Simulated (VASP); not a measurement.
# CdS in VASP: a series of runs

CdS is run at these levels: PBE, PBEsol+D4; tasks: single point.

Program: VASP 6.6.1. These are calculated values, not measurements. Logs are shortened: lines on timing, memory, paths and dates and some standing lists are left out, and cuts for length are marked.

### 1 The cell of the first run

The structure is cubic, space group Fm-3m (No. 225). Conventional cell: a = 5.506 Å, b = 5.506 Å, c = 5.506 Å, α = 90.00°, β = 90.00°, γ = 90.00°. Cd (site symmetry m-3m) has 6 S at 2.75 Å within 3.6 Å. S (site symmetry m-3m) has 6 Cd at 2.75 Å within 3.6 Å.

### 2 Single point, PBE

INCAR reads:

```
SYSTEM = CdS
PREC = Accurate
ENCUT = 500
EDIFF = 1E-6
ISMEAR = -1
SIGMA = 0.04
LREAL = .FALSE.
LASPH = .TRUE.
NELM = 120
ALGO = Normal
ISIF = 2
LWAVE = .FALSE.
LCHARG = .FALSE.
GGA = PE
NBANDS = 16
GGA_COMPAT = .FALSE.
```

KPOINTS reads:

```
Automatic mesh
0
G
  3 3 3
  0 0 0
```

POSCAR reads:

```
CdS
1.0
    0.0000000000      2.7532440000      2.7532440000
    2.7532440000      0.0000000000      2.7532440000
    2.7532440000      2.7532440000      0.0000000000
Cd S
1 1
Direct
    0.0000000000      0.0000000000      0.0000000000
    0.5000000000      0.5000000000      0.5000000000
```

Potentials or basis: VASP PAW PBE potentials, release 64 (Cd, S).

Launch:

```console
$ cat potpaw_PBE.64/Cd/POTCAR potpaw_PBE.64/S/POTCAR > POTCAR
$ mpirun -np 1 vasp_std > vasp.out
```

OUTCAR:

```text
SYSTEM = CdS
   PREC = Accurate
   ENCUT = 500
   EDIFF = 1E-6
   ISMEAR = -1
   LREAL = .FALSE.
   LASPH = .TRUE.
   NELM = 120
   ISIF = 2
   GGA = PE

 ion  position               nearest neighbor table
   1  0.000  0.000  0.000-   2 2.75   2 2.75   2 2.75   2 2.75   2 2.75   2 2.75
   2  0.500  0.500  0.500-   1 2.75   1 2.75   1 2.75   1 2.75   1 2.75   1 2.75

  LATTYP: Found a face centered cubic cell.
 ALAT       =     5.5064880000

  Lattice vectors:

 A1 = (   0.0000000000,   2.7532440000,   2.7532440000)
 A2 = (   2.7532440000,   0.0000000000,   2.7532440000)
 A3 = (   2.7532440000,   2.7532440000,   0.0000000000)

Analysis of symmetry for initial positions (statically):
=====================================================================
 Subroutine PRICEL returns:
 Original cell was already a primitive cell.

 Routine SETGRP: Setting up the symmetry group for a
 face centered cubic supercell.

 Subroutine GETGRP returns: Found 48 space group operations
[... 9 lines left out ...]

 Routine SETGRP: Setting up the symmetry group for a
 face centered cubic supercell.

 Subroutine GETGRP returns: Found 48 space group operations
[... 11 lines left out ...]
                                     Primitive cell

  volume of cell :      41.7411

  direct lattice vectors                    reciprocal lattice vectors
     0.000000000  2.753244000  2.753244000    -0.181603955  0.181603955  0.181603955
     2.753244000  0.000000000  2.753244000     0.181603955 -0.181603955  0.181603955
     2.753244000  2.753244000  0.000000000     0.181603955  0.181603955 -0.181603955

  length of vectors
     3.893675005  3.893675005  3.893675005     0.314547277  0.314547277  0.314547277

  position of ions in fractional coordinates (direct lattice)
     0.000000000  0.000000000  0.000000000
     0.500000000  0.500000000  0.500000000

  ion indices of the primitive-cell ions
   primitive index   ion index
                 1           1
                 2           2

----------------------------------------------------------------------------------------

 KPOINTS: Automatic mesh

Automatic generation of k-mesh.
 Grid dimensions read from file:
 generate k-points for:    3    3    3

 Generating k-lattice:

  Cartesian coordinates                     Fractional coordinates (reciprocal lattice)
[... 31 lines left out ...]
   ISTART =      0    job   : 0-new  1-cont  2-samecut
   ICHARG =      2    charge: 1-file 2-atom 10-const
   ISPIN  =      1    spin polarized calculation?
   LNONCOLLINEAR =      F non collinear calculations
   LSORBIT =      F    spin-orbit coupling
   LASPH  =      T    aspherical Exc in radial PAW
   ENCUT  =  500.0 eV  36.75 Ry    6.06 a.u.   7.10  7.10  7.10*2*pi/ulx,y,z
   NELM   =    120;   NELMIN=  2; NELMDL= -5     # of ELM steps
   EDIFF  = 0.1E-05   stopping-criterion for ELM
   LREAL  =      F    real-space projection
   EDIFFG = 0.1E-04   stopping-criterion for IOM
   NSW    =      0    number of steps for IOM
   IBRION =     -1    ionic relax: 0-MD 1-quasi-New 2-CG
   NFREE  =      0    steps in history (QN), initial steepest desc. (CG)
   ISIF   =      2    stress and relaxation
   ISYM   =      2    0-nonsym 1-usesym 2-fastsym
   POTIM  = 0.5000    time-step for ionic-motion
   TEBEG  =    0.0;   TEEND  =   0.0 temperature during run
   PSTRESS=    0.0 pullay stress
   NELECT =      18.0000    total number of electrons
   NUPDOWN=      -1.0000    fix difference up-down
   EMIN   =  10.00;   EMAX   =-10.00  energy-range for DOS
   EFERMI =   0.00;   METHOD = LEGACY
   ISMEAR =    -1;   SIGMA  =   0.04  broadening in eV -4-tet -1-fermi 0-gaus
   EFERMI_NEDOS =   21; number of points for ismear=-14 and -15
   IALGO  =     38    algorithm
   IMIX   =      4    mixing-type and parameters
     AMIX     =   0.40;   BMIX     =  1.00
     AMIX_MAG =   1.60;   BMIX_MAG =  1.00
  volume/ion in A,a.u.               =      20.87       140.84
  Fermi-wavevector in a.u.,A,eV,Ry     =   1.236833  2.337275 20.813583  1.529755
  Thomas-Fermi vector in A             =   2.371425
   LORBIT       =      0    0 simple, 1 ext, 2 COOP (PROOUT), +10 PAW based schemes
   GGA     = PE    functional components
   LHFCALC =     F    Hartree Fock is set to
   AEXX    =    0.0000 exact exchange contribution
   IVDW    =     0    specifies the selected vdW correction
   LEPSILON=     F    determine dielectric tensor
   LRPA    =     F    only Hartree local field effects (RPA)
 non-spin polarized calculation
  energy-cutoff  :      500.00
  volume of cell :       41.74
 maximum number of plane-waves:      1067
   NGX = 15   NGY = 15   NGZ = 15

 number of electron      17.9999990 magnetization

 Free energy of the ion-electron system (eV)
  ---------------------------------------------------
  ext. energy  EPLUGINS =         0.00000000
  ---------------------------------------------------
  free energy    TOTEN  =        -5.59520515 eV

  energy without entropy =       -5.59520323  energy(sigma->0) =       -5.59520419

 E-fermi :   3.1761     XC(G=0): -10.2732

 val. band max:        2.6412360842   @ k =   0.3333   0.0000   0.0000
 cond. band min:       3.6000884082   @ k =   0.0000   0.0000   0.0000
 fundamental gap:      0.9588523241
 Fermi energy:         3.1761146717

 k-point     1 :       0.0000    0.0000    0.0000
  band No.  band energies     occupation
      1      -9.8182      2.00000
      2      -4.9262      2.00000
      3      -4.9262      2.00000
      4      -4.9262      2.00000
      5      -4.9199      2.00000
      6      -4.9199      2.00000
[... 53 lines left out ...]
      3      -5.0236      2.00000
      4      -4.8596      2.00000
      5      -4.7280      2.00000
      6      -4.4309      2.00000
[... 8 lines left out ...]
     15      14.9048      0.00000
     16      18.3001      0.00000

------------------------ aborting loop because EDIFF is reached ----------------------------------------

  FORCE on cell =-STRESS in cart. coord.  units (eV):
  Direction    XX          YY          ZZ          XY          YZ          ZX
  --------------------------------------------------------------------------------------
  -------------------------------------------------------------------------------------
  Total        0.3055621      0.3055621      0.3055621      0.0000000      0.0000000     -0.0000000
  in kB       11.7285961     11.7285961     11.7285961      0.0000000      0.0000000     -0.0000000
  external PRESSURE =      11.7285961 kB  Pullay stress =       0.0000000 kB

 VOLUME and BASIS-vectors are now :
 -----------------------------------------------------------------------------
  energy-cutoff  :      500.00
  volume of cell :       41.74
      direct lattice vectors                 reciprocal lattice vectors
     0.000000000  2.753244000  2.753244000    -0.181603955  0.181603955  0.181603955
     2.753244000  0.000000000  2.753244000     0.181603955 -0.181603955  0.181603955
     2.753244000  2.753244000  0.000000000     0.181603955  0.181603955 -0.181603955

 POSITION                                       TOTAL-FORCE (eV/Angst)
 -----------------------------------------------------------------------------------
      0.00000      0.00000      0.00000        -0.000000     -0.000000     -0.000000
      2.75324      2.75324      2.75324         0.000000      0.000000      0.000000
 -----------------------------------------------------------------------------------
    total drift:                                0.000000      0.000000      0.000000

  FREE ENERGIE OF THE ION-ELECTRON SYSTEM (eV)
  ---------------------------------------------------
  free  energy   TOTEN  =        -5.5952051480 eV

  energy  without entropy=       -5.5952032294  energy(sigma->0) =       -5.59520419
```

Run time: 5.2 s. Hardware: 1 thread of Intel Xeon 6975P-C, shared host; peak memory 0.15 GiB.

Results:

```yaml
Free_energy: -5.5952 eV
Pressure: 1.2 GPa
Band_gap_on_the_k_mesh: 0.96 eV, indirect (least direct gap 1.45 eV)
```

Levels at points of the mesh, in eV from the valence-band top:
```csv
k point,band 7,band 8,band 9,band 10,band 11,band 12
"(0.00, 0.00, 0.00)",-0.49,-0.49,-0.49,0.96,9.35,9.35
```

Caveat: the k points lie up to 0.66 Å⁻¹ apart.

### 3 Single point, PBEsol+D4 (volume scaled by 0.8)

INCAR reads:

```
PREC     = Accurate       # precision mode
ENCUT    = 400            # plane-wave cutoff, eV
EDIFF    = 1E-6           # SCF threshold, eV
ISMEAR   = -1             # smearing method
SIGMA    = 0.05           # smearing width, eV
LREAL    = False          # projectors in reciprocal space
LASPH    = True           # aspherical terms in the spheres
NELM     = 120            # most SCF steps
ALGO     = Normal         # electronic algorithm
ISIF     = 2              # what is computed and relaxed
LWAVE    = False          # write WAVECAR
LCHARG   = False          # write CHGCAR
GGA      = PS             # functional
IVDW     = 13             # dispersion correction
NBANDS   = 16             # bands
GGA_COMPAT= False
```

KPOINTS reads:

```
regular mesh
0
Gamma
  6 6 6
```

POSCAR reads:

```
CdS
1.0
    0.0000000000      2.5558853213      2.5558853213
    2.5558853213      0.0000000000      2.5558853213
    2.5558853213      2.5558853213      0.0000000000
Cd S
1 1
Direct
    0.0008451083     -0.0021820228      0.0012261896
    0.5013247227      0.5057314150      0.4924045259
```

Potentials or basis: VASP PAW PBE potentials, release 64 (Cd, S).

Launch:

```console
$ cat potpaw_PBE.64/Cd/POTCAR potpaw_PBE.64/S/POTCAR > POTCAR
$ mpirun -np 1 vasp_std > vasp.out
```

OUTCAR:

```text
PREC = Accurate
   ENCUT = 400
   EDIFF = 1E-6
   ISMEAR = -1
   LREAL = False
   LASPH = True
   NELM = 120
   ISIF = 2
   GGA = PS
   IVDW = 13

 ion  position               nearest neighbor table
   1  0.001  0.998  0.001-   2 2.53   2 2.53   2 2.55   2 2.56   2 2.58   2 2.58
   2  0.501  0.506  0.492-   1 2.53   1 2.53   1 2.55   1 2.56   1 2.58   1 2.58

  LATTYP: Found a face centered cubic cell.
 ALAT       =     5.1117706426

  Lattice vectors:

 A1 = (   0.0000000000,   2.5558853213,   2.5558853213)
 A2 = (   2.5558853213,   0.0000000000,   2.5558853213)
 A3 = (   2.5558853213,   2.5558853213,   0.0000000000)

Analysis of symmetry for initial positions (statically):
=====================================================================
 Subroutine PRICEL returns:
 Original cell was already a primitive cell.

 Routine SETGRP: Setting up the symmetry group for a
 face centered cubic supercell.

 Subroutine GETGRP returns: Found  1 space group operations
 (whereof  1 operations were pure point group operations)
 out of a pool of 48 trial point group operations.

The static configuration has the point symmetry C_1 .

Analysis of symmetry for dynamics (positions and initial velocities):
[... 160 lines left out ...]
 val. band max:        5.1552631912   @ k =   0.5000   0.5000   0.0000
 cond. band min:       6.6440522508   @ k =   0.1667  -0.3333  -0.3333
 fundamental gap:      1.4887890596
 Fermi energy:         5.1983444936

 k-point     1 :       0.0000    0.0000    0.0000
  band No.  band energies     occupation
      1      -9.4324      2.00000
      2      -3.1612      2.00000
      3      -3.1595      2.00000
      4      -3.1563      2.00000
      5      -3.1560      2.00000
      6      -3.1555      2.00000
[... 433 lines left out ...]
      3      -3.3344      2.00000
      4      -3.2994      2.00000
      5      -2.9391      2.00000
      6      -2.8587      2.00000
[... 8 lines left out ...]
     15      18.3243      0.00000
     16      19.1183      0.00000

 [... further k-points ...]

------------------------ aborting loop because EDIFF is reached ----------------------------------------

  DFT-D4 for vdW energy calculation

  Edisp (eV):   -0.53402

  FORCE on cell =-STRESS in cart. coord.  units (eV):
  Direction    XX          YY          ZZ          XY          YZ          ZX
  --------------------------------------------------------------------------------------
  -------------------------------------------------------------------------------------
  Total       3.79975     3.82238     3.82263    -0.00059     0.00567     0.00061
  in kB     182.31048   183.39602   183.40810    -0.02846     0.27200     0.02925
  external pressure =      183.04 kB  Pullay stress =        0.00 kB

 VOLUME and BASIS-vectors are now :
 -----------------------------------------------------------------------------
  energy-cutoff  :      400.00
  volume of cell :       33.39
      direct lattice vectors                 reciprocal lattice vectors
     0.000000000  2.555885321  2.555885321    -0.195626930  0.195626930  0.195626930
     2.555885321  0.000000000  2.555885321     0.195626930 -0.195626930  0.195626930
     2.555885321  2.555885321  0.000000000     0.195626930  0.195626930 -0.195626930

 POSITION                                       TOTAL-FORCE (eV/Angst)
 -----------------------------------------------------------------------------------
      2.55344      0.00529      2.55247        -0.012591     -0.117222      0.117895
      2.55112      2.53986      2.57392         0.012591      0.117222     -0.117895
 -----------------------------------------------------------------------------------
    total drift:                                0.000141     -0.000292      0.000128

  FREE ENERGIE OF THE ION-ELECTRON SYSTEM (eV)
  ---------------------------------------------------
  free  energy   TOTEN  =        -6.8188679598 eV

  energy  without entropy=       -6.8153180498  energy(sigma->0) =       -6.81709300
```

stdout:

```text
POSCAR found type information on POSCAR CdS
 POSCAR found :  2 types and       2 ions
 scaLAPACK will be used
 -----------------------------------------------------------------------------
|                                                                             |
|                                                                             |
|     You enforced a specific xc type in the INCAR file but a different       |
|     I HOPE YOU KNOW WHAT YOU ARE DOING!                                     |
|                                                                             |
 -----------------------------------------------------------------------------

 LDA part: xc-table for (Slater+PW92), standard interpolation
 POSCAR, INCAR and KPOINTS ok, starting setup
 FFT: planning ... GRIDC
 FFT: planning ... GRID_SOFT
 FFT: planning ... GRID
 WAVECAR not read
 entering main loop
```

Run time: 26 s. Hardware: 1 thread of Intel Xeon 6975P-C, shared host; peak memory 0.16 GiB.

What came out:

| Property | Result |
| --- | --- |
| Free energy | -6.8189 eV |
| Pressure | 18.3 GPa |
| Largest force | 0.167 eV/Å |
| Dispersion energy per atom | -0.267 eV |

Forces in eV/Å, atoms in the order of the input:
```
Cd  -0.013 -0.117  0.118
S    0.013  0.117 -0.118
```

Caveat: the PAW data sets were made with another functional, which shifts forces and pressure a little; pairwise dispersion overbinds metals, which lowers pressure and volume.
